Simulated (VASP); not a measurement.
Runs of VASP 6.6.1 on Pb. The structure is that of space group R-3m (No. 166), or close to it. The cells are those of the table. 

```csv
cell,further INCAR settings,gap on the mesh (eV),pressure (GPa)
"a = 3.160 Å, angles 95.9°, 1 atom",ALGO = Fast; EDIFF = 1e-06; NBANDS = 13,none,0.0
"a = 3.221 Å, angles 101.6°, 1 atom",ALGO = Fast; EDIFF = 1e-06; NBANDS = 13,none,-0.6
"a = 4.136 Å, angles 117.0°, 1 atom",ALGO = Fast; EDIFF = 1e-06; NBANDS = 13,none,56.9
"a = 3.305 Å, angles 105.7°, 1 atom",ALGO = Fast; EDIFF = 1e-06; NBANDS = 13,none,(b)
"a = 3.564 Å, angles 112.1°, 1 atom",ALGO = Fast; EDIFF = 1e-07; NBANDS = 13,none,-1.4
"a = 3.918 Å, angles 115.8°, 1 atom",ALGO = Fast; EDIFF = 1e-07; NBANDS = 13,none,21.7
"a = 3.736 Å, angles 114.3°, 1 atom",ALGO = Fast; EDIFF = 1e-07; NBANDS = 13,none,(a)
```

Alike in all rows: task single point; level LDA; potentials or basis VASP PAW LDA potentials, release 64 (Pb_d); no spin polarisation; k mesh 18 × 18 × 18; cutoff (eV) 520; smearing gaussian 0.15 eV.

Fill in the values left out.

(a) 6.1; (b) -1.9.

Caveats: spin-orbit coupling is left out, which moves the levels of the heavy elements; the cell stands under pressure (at least some runs).

A k mesh can miss the band edges, and the runs leave out spin-orbit coupling on Pb.

A gap of «none» marks levels without a gap at the run's occupations.

Timing: 7 timed runs behind this (LDA single point) took 53 s to 3.6 min of wall time each (median 2 min), on one MPI rank of Intel Xeon 6975P-C (Granite Rapids). Launch command: `mpirun -np 1 vasp_std > vasp.out`. The hosts were shared with other jobs, which can slow a run.
